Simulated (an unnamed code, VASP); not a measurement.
# Two plane-wave programs on ZnSe

```
Zn Se
1.0
    -0.11961    2.82611    2.82611
     2.82611   -0.11961    2.82611
     2.82611    2.82611   -0.11961
Zn Se
1 1
Direct
  0.99681 0.99681 0.99681
  0.25319 0.25319 0.25319
```

Change from the starting cell: epitaxial_111 strain +4.0%.

Alike in both runs: task single point; functional HSE06; k mesh 6 × 6 × 6; no spin polarisation.

|  | VASP | unnamed code |
| --- | --- | --- |
| version | VASP 6.6.1 | unnamed code |
| potentials or method | VASP PAW PBE potentials, release 64 (Zn, Se) | plane waves, PAW |
| plane-wave cutoff (eV) | 520 | 420 |
| occupations | gaussian, width 0.01 eV | fixed |
| valence electrons in the cell | 18 | 28 |

```tsv
	VASP	unnamed code	unnamed code less VASP
gap on the k mesh at the Fermi level (eV)	1.94	1.95	+0.012
pressure (GPa)	-2.0	-2.0	+0.02
traceless stress, the component that is largest in VASP (GPa)	1.57	1.56	-0.008
rms of the force components (eV/Å)	0.009	0.009	-0.0006
```

Atom by atom the forces differ by 0.001 eV/Å (rms over components). VASP's potentials hold 18 valence electrons a cell and the unnamed code's 28, so a difference there can come from the potentials and not from the codes. The unnamed code's warnings: stress exchange threshold loose, stress scf threshold loose.

Time and hardware:

|  | VASP | unnamed code |
| --- | --- | --- |
| wall time | not given | 49 s |
| run on | 4 cores (one MPI rank each) | 2 threads |
| processor | virtual AMD Turin | AMD EPYC 7R13 (Zen 3) |
| GPUs | none | 1 NVIDIA H100 GPU |
| launch command | `mpirun -np 4 vasp_std > vasp.out` | not recorded |

Each time is that of a single run on a shared host, so it is rough. A time includes anything else that the run computed. The unnamed code was a development build. These times show the scale of the cost.
